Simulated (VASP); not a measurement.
# Pb: single point with PBE

Pb:

```
Pb
1.0
     4.36261    0.00000    0.00000
    -2.18131    3.77813    0.00000
     0.00000    0.00000    5.52422
Pb
1
Direct
  0.66667 0.33333 0.50000
```

```yaml
Program: VASP 6.6.1
Task: single point
Functional: PBE
Potentials_or_basis: VASP PAW PBE potentials, release 64 (Pb_d)
Cutoff: 400 eV
k_mesh: 9 × 9 × 6
Occupations: gaussian, width 0.1 eV
Spin: no spin polarisation
Dipole_correction: no
Further_INCAR_settings: ALGO = Normal; EDIFF = 1e-06; NBANDS = 13
```

| Item | Value |
| --- | --- |
| Pressure | -3.4 GPa |
| Band gap on the k mesh | zero (bands 7 and 8 overlap by 0.96 eV) |

Stress tensor (GPa, compression positive):
```
-4.61  0.00  0.00
 0.00 -4.61  0.00
 0.00  0.00 -1.08
```

Levels at points of the mesh, in eV from the Fermi level:
| k point | band 4 | band 5 | band 6 | band 7 | band 8 | band 9 | band 10 | band 11 |
| --- | --- | --- | --- | --- | --- | --- | --- | --- |
| (0.00, 0.00, 0.00) | -17.35 | -17.35 | -8.71 | 0.14 | 2.65 | 2.83 | 2.83 | 5.93 |
| (0.00, 0.00, 0.50) | -17.35 | -17.35 | -8.65 | -1.04 | 2.91 | 2.91 | 5.38 | 6.38 |

Run time: 57 s on 1 thread of Intel Xeon 8259CL, with other jobs on the host, peak memory 0.18 GiB.

Caveat: spin-orbit coupling is left out, which moves the levels of the heavy elements.
